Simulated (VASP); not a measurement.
# WSe2 in VASP: single point with PBEsol+D3(BJ)

Aim: the single point of WSe2 with PBEsol+D3(BJ).

Everything below comes from runs of VASP 6.6.1. Logs are shortened: lines on timing, memory, paths and dates and some standing lists are left out, and cuts for length are marked.

## 1. The cell of the first run

The cell holds a slab with vacuum, 3 atoms: a = 3.240 Å, b = 3.240 Å, c = 24.760 Å, α = 90.00°, β = 90.00°, γ = 120.00°.

## 2. Single point, PBEsol+D3(BJ)

INCAR

```
SYSTEM = WSe2
PREC = Accurate
ENCUT = 400
EDIFF = 1E-6
ISMEAR = 0
SIGMA = 0.04
LREAL = .False.
LASPH = .True.
NELM = 120
ALGO = Normal
ISIF = 2
LWAVE = .False.
LCHARG = .True.
LDIPOL = .True.
IDIPOL = 3
DIPOL = 0.5 0.5 0.379
GGA = PS
IVDW = 12
LELF = .True.
LVHAR = .True.
LVACPOTAV = .True.
NBANDS = 20
GGA_COMPAT = .False.
NELMDL = -8
```

KPOINTS

```
Automatic mesh
0
Gamma
  12 12 1
  0 0 0
```

POSCAR

```
WSe2
1.0
    3.2404358972      0.0000000000      0.0000000000
   -1.6202179486      2.8062998063      0.0000000000
    0.0000000000      0.0000000000     24.7600000000
Se W
2 1
Direct
    0.6666666667      0.3333333333      0.3112694539
    0.6666666667      0.3333333333      0.4467847856
    0.3333333333      0.6666666667      0.3791512419
```

Potentials or basis: VASP PAW PBE potentials, release 64 (Se, W_sv).

Command:

```console
cat potpaw_PBE.64/Se/POTCAR potpaw_PBE.64/W_sv/POTCAR > POTCAR
mpirun -np 1 vasp_std > vasp.out
```

OUTCAR:

```text
SYSTEM = WSe2
   PREC = Accurate
   ENCUT = 400
   EDIFF = 1E-6
   ISMEAR = 0
   LREAL = .False.
   LASPH = .True.
   NELM = 120
   ISIF = 2
   GGA = PS
   IVDW = 12
   NELMDL = -8
 IVDW          = 12

 ion  position               nearest neighbor table
   1  0.667  0.333  0.311-   3 2.51   3 2.51   3 2.51
   2  0.667  0.333  0.447-   3 2.51   3 2.51   3 2.51
   3  0.333  0.667  0.379-   2 2.51   2 2.51   2 2.51   1 2.51   1 2.51   1 2.51

  LATTYP: Found a hexagonal cell.
 ALAT       =     3.2404358972
 C/A-ratio  =     7.6409473248

  Lattice vectors:

 A1 = (   3.2404358972,   0.0000000000,   0.0000000000)
 A2 = (  -1.6202179486,   2.8062998063,   0.0000000000)
 A3 = (   0.0000000000,   0.0000000000,  24.7600000000)

Analysis of symmetry for initial positions (statically):
=====================================================================
 Subroutine PRICEL returns:
 Original cell was already a primitive cell.

 Routine SETGRP: Setting up the symmetry group for a
 hexagonal supercell.

 Subroutine GETGRP returns: Found  6 space group operations
 (whereof  6 operations were pure point group operations)
 out of a pool of 24 trial point group operations.

The static configuration has the point symmetry C_3v.

Analysis of symmetry for dynamics (positions and initial velocities):
=====================================================================
 Subroutine PRICEL returns:
 Original cell was already a primitive cell.

 Routine SETGRP: Setting up the symmetry group for a
 hexagonal supercell.

 Subroutine GETGRP returns: Found  6 space group operations
 (whereof  6 operations were pure point group operations)
 out of a pool of 24 trial point group operations.

The dynamic configuration has the point symmetry C_3v.

 Subroutine INISYM returns: Found  6 space group operations
 (whereof  6 operations are pure point group operations),
 and found     1 'primitive' translations

----------------------------------------------------------------------------------------

                                     Primitive cell

  volume of cell :     225.1584

  direct lattice vectors                    reciprocal lattice vectors
     3.240435897  0.000000000  0.000000000     0.308600457  0.178170557  0.000000000
    -1.620217949  2.806299806  0.000000000     0.000000000  0.356341114  0.000000000
     0.000000000  0.000000000 24.760000000     0.000000000  0.000000000  0.040387722

  length of vectors
     3.240435897  3.240435897 24.760000000     0.356341114  0.356341114  0.040387722

  position of ions in fractional coordinates (direct lattice)
     0.666666667  0.333333333  0.311269454
     0.666666667  0.333333333  0.446784786
     0.333333333  0.666666667  0.379151242

  ion indices of the primitive-cell ions
   primitive index   ion index
                 1           1
                 2           2
                 3           3

----------------------------------------------------------------------------------------

 KPOINTS: Automatic mesh

Automatic generation of k-mesh.
 Grid dimensions read from file:
 generate k-points for:   12   12    1

 Generating k-lattice:

  Cartesian coordinates                     Fractional coordinates (reciprocal lattice)
     0.025716705  0.014847546  0.000000000     0.083333333  0.000000000  0.000000000
     0.000000000  0.029695093  0.000000000     0.000000000  0.083333333  0.000000000
     0.000000000  0.000000000  0.040387722     0.000000000  0.000000000  1.000000000

  Length of vectors
     0.029695093  0.029695093  0.040387722

  Shift w.r.t. Gamma in fractional coordinates (k-lattice)
     0.000000000  0.000000000  0.000000000

 Subroutine IBZKPT returns following result:
 ===========================================

 Found     19 irreducible k-points:

 Following reciprocal coordinates:
            Coordinates               Weight
  0.000000  0.000000  0.000000      1.000000
  0.083333  0.000000  0.000000      6.000000
  0.166667  0.000000  0.000000      6.000000
  0.250000  0.000000  0.000000      6.000000
  0.333333  0.000000  0.000000      6.000000
  0.416667  0.000000  0.000000      6.000000
[... 11 lines left out ...]
  0.333333  0.250000  0.000000     12.000000
  0.333333  0.333333  0.000000      2.000000
   k-points           NKPTS =     19   k-points in BZ     NKDIM =     19   number of bands    NBANDS=     20
   number of dos      NEDOS =    301   number of ions     NIONS =      3
   total plane-waves  NPLWV =  93312
   dimension x,y,z NGX =    24 NGY =   24 NGZ =  162
   dimension x,y,z NGXF=    48 NGYF=   48 NGZF=  324
   ions per type =               2   1
   NGX,Y,Z   is equivalent  to a cutoff of  12.31, 12.31, 10.88 a.u.
   NGXF,Y,Z  is equivalent  to a cutoff of  24.63, 24.63, 21.75 a.u.
 SYSTEM =  WSe2
   PREC   = accura    normal or accurate (medium, high low for compatibility)
   ISTART =      0    job   : 0-new  1-cont  2-samecut
   ICHARG =      2    charge: 1-file 2-atom 10-const
   ISPIN  =      1    spin polarized calculation?
   LNONCOLLINEAR =      F non collinear calculations
   LSORBIT =      F    spin-orbit coupling
   LASPH  =      T    aspherical Exc in radial PAW
   ENCUT  =  400.0 eV  29.40 Ry    5.42 a.u.   5.28  5.28 40.38*2*pi/ulx,y,z
   NELM   =    120;   NELMIN=  2; NELMDL= -8     # of ELM steps
   EDIFF  = 0.1E-05   stopping-criterion for ELM
   LREAL  =      F    real-space projection
   EDIFFG = 0.1E-04   stopping-criterion for IOM
   NSW    =      0    number of steps for IOM
   IBRION =     -1    ionic relax: 0-MD 1-quasi-New 2-CG
   NFREE  =      0    steps in history (QN), initial steepest desc. (CG)
   ISIF   =      2    stress and relaxation
   ISYM   =      2    0-nonsym 1-usesym 2-fastsym
   POTIM  = 0.5000    time-step for ionic-motion
   TEBEG  =    0.0;   TEEND  =   0.0 temperature during run
   PSTRESS=    0.0 pullay stress
   NELECT =      26.0000    total number of electrons
   NUPDOWN=      -1.0000    fix difference up-down
   EMIN   =  10.00;   EMAX   =-10.00  energy-range for DOS
   EFERMI =   0.00;   METHOD = LEGACY
   ISMEAR =     0;   SIGMA  =   0.04  broadening in eV -4-tet -1-fermi 0-gaus
   EFERMI_NEDOS =   21; number of points for ismear=-14 and -15
   IALGO  =     38    algorithm
   IMIX   =      4    mixing-type and parameters
     AMIX     =   0.40;   BMIX     =  1.00
     AMIX_MAG =   1.60;   BMIX_MAG =  1.00
  volume/ion in A,a.u.               =      75.05       506.48
  Fermi-wavevector in a.u.,A,eV,Ry     =   0.797205  1.506499  8.646985  0.635535
  Thomas-Fermi vector in A             =   1.903877
   LORBIT       =      0    0 simple, 1 ext, 2 COOP (PROOUT), +10 PAW based schemes
   GGA     = PS    functional components
   LHFCALC =     F    Hartree Fock is set to
   AEXX    =    0.0000 exact exchange contribution
   IVDW    =    12    specifies the selected vdW correction
   LEPSILON=     F    determine dielectric tensor
   LRPA    =     F    only Hartree local field effects (RPA)
 non-spin polarized calculation
 Gauss-broadening in eV      SIGMA  =   0.04
  energy-cutoff  :      400.00
  volume of cell :      225.16
 maximum number of plane-waves:      4136
 NGX is ok and might be reduce to    24
   NGX = 11   NGY = 11   NGZ = 81

 dipolmoment           0.000000      0.000000     -0.000001 electrons x Angstroem

 number of electron      26.0000003 magnetization

 dipolmoment           0.000000      0.000000      0.000293 electrons x Angstroem

 Free energy of the ion-electron system (eV)
  ---------------------------------------------------
  ext. energy  EPLUGINS =         0.00000000
  ---------------------------------------------------
  free energy    TOTEN  =       -23.22350733 eV

  energy without entropy =      -23.22350733  energy(sigma->0) =      -23.22350733

 E-fermi :  -1.9497     XC(G=0):  -3.3073

 val. band max:       -2.1621772423   @ k =   0.3333   0.3333   0.0000
 cond. band min:      -0.5015187560   @ k =   0.1667   0.1667   0.0000
 fundamental gap:      1.6606584863
 Fermi energy:        -1.9497415126

 k-point     1 :       0.0000    0.0000    0.0000
  band No.  band energies     occupation
      1     -76.0648      2.00000
      2     -40.3551      2.00000
      3     -40.1737      2.00000
      4     -40.1737      2.00000
      5     -17.1716      2.00000
      6     -15.8614      2.00000
[... 12 lines left out ...]
     19       2.6509      0.00000
     20       3.0299      0.00000

 k-point     2 :       0.0833    0.0000    0.0000
  band No.  band energies     occupation
      1     -76.0639      2.00000
      2     -40.3515      2.00000
      3     -40.1927      2.00000
      4     -40.1782      2.00000
      5     -17.0591      2.00000
      6     -15.8044      2.00000
[... 12 lines left out ...]
     19       2.7942      0.00000
     20       3.2281      0.00000

 k-point     3 :       0.1667    0.0000    0.0000
  band No.  band energies     occupation
      1     -76.0615      2.00000
      2     -40.3415      2.00000
      3     -40.2440      2.00000
      4     -40.1902      2.00000
      5     -16.7358      2.00000
      6     -15.6407      2.00000
[... 12 lines left out ...]
     19       3.1996      0.00000
     20       3.6542      0.00000

 k-point     4 :       0.2500    0.0000    0.0000
  band No.  band energies     occupation
      1     -76.0583      2.00000
      2     -40.3279      2.00000
      3     -40.3133      2.00000
      4     -40.2065      2.00000
      5     -16.2470      2.00000
      6     -15.3957      2.00000
[... 314 lines left out ...]
 k-point    18 :       0.3333    0.2500    0.0000
  band No.  band energies     occupation
      1     -76.0505      2.00000
      2     -40.4020      2.00000
      3     -40.3189      2.00000
      4     -40.2957      2.00000
      5     -14.7492      2.00000
      6     -14.6526      2.00000
[... 12 lines left out ...]
     19       5.0751      0.00000
     20       6.3360      0.00000

 k-point    19 :       0.3333    0.3333    0.0000
  band No.  band energies     occupation
      1     -76.0501      2.00000
      2     -40.3802      2.00000
      3     -40.3522      2.00000
      4     -40.2938      2.00000
      5     -14.6492      2.00000
      6     -14.5980      2.00000
[... 12 lines left out ...]
     19       4.4664      0.00000
     20       6.5684      0.00000

------------------------ aborting loop because EDIFF is reached ----------------------------------------

 Edisp (eV)   -0.87656

 E8    (eV) :    -0.6113

  FORCE on cell =-STRESS in cart. coord.  units (eV):
  Direction    XX          YY          ZZ          XY          YZ          ZX
  --------------------------------------------------------------------------------------
  -------------------------------------------------------------------------------------
  Total       0.19967     0.19967     0.37185     0.00000     0.00000     0.00000
  in kB       1.42080     1.42080     2.64603     0.00000     0.00000     0.00000
  external pressure =        1.83 kB  Pullay stress =        0.00 kB

 VOLUME and BASIS-vectors are now :
 -----------------------------------------------------------------------------
  energy-cutoff  :      400.00
  volume of cell :      225.16
      direct lattice vectors                 reciprocal lattice vectors
     3.240435897  0.000000000  0.000000000     0.308600457  0.178170557  0.000000000
    -1.620217949  2.806299806  0.000000000     0.000000000  0.356341114  0.000000000
     0.000000000  0.000000000 24.760000000     0.000000000  0.000000000  0.040387722

 POSITION                                       TOTAL-FORCE (eV/Angst)
 -----------------------------------------------------------------------------------
      1.62022      0.93543      7.70703         0.000000      0.000000     -0.072829
      1.62022      0.93543     11.06239        -0.000000      0.000000      0.167646
     -0.00000      1.87087      9.38778         0.000000     -0.000000     -0.094818
 -----------------------------------------------------------------------------------
    total drift:                                0.000000     -0.000000     -0.000352

  FREE ENERGIE OF THE ION-ELECTRON SYSTEM (eV)
  ---------------------------------------------------
  free  energy   TOTEN  =       -24.1000689905 eV

  energy  without entropy=      -24.1000689905  energy(sigma->0) =      -24.10006899

 vacuum level on the upper side and lower side of the slab         2.957         2.951
```

Wall time 2.1 min (1 thread of Intel Xeon 8481C, shared host); peak memory 0.32 GiB.

Results:

```yaml
Free_energy: -24.1001 eV
Largest_force: 0.168 eV/Å
Band_gap_on_the_k_mesh: 1.66 eV (least direct gap 1.80 eV)
Dispersion_energy_per_atom: -0.292 eV
```

Forces in eV/Å, atoms in the order of the input:
```
Se   0.000  0.000 -0.073
Se   0.000  0.000  0.168
W    0.000  0.000 -0.095
```

Levels at points of the mesh, in eV from the valence-band top:
| k point | band 11 | band 12 | band 13 | band 14 | band 15 | band 16 |
| --- | --- | --- | --- | --- | --- | --- |
| (0.00, 0.00, 0.00) | -1.11 | -1.11 | -0.51 | 3.15 | 3.15 | 3.34 |
| (0.50, 0.00, 0.00) | -2.25 | -1.05 | -0.77 | 2.65 | 2.92 | 3.79 |

Caveat: the PAW data sets were made with another functional, which shifts forces and pressure a little; spin-orbit coupling is left out, which moves the levels of the heavy elements.
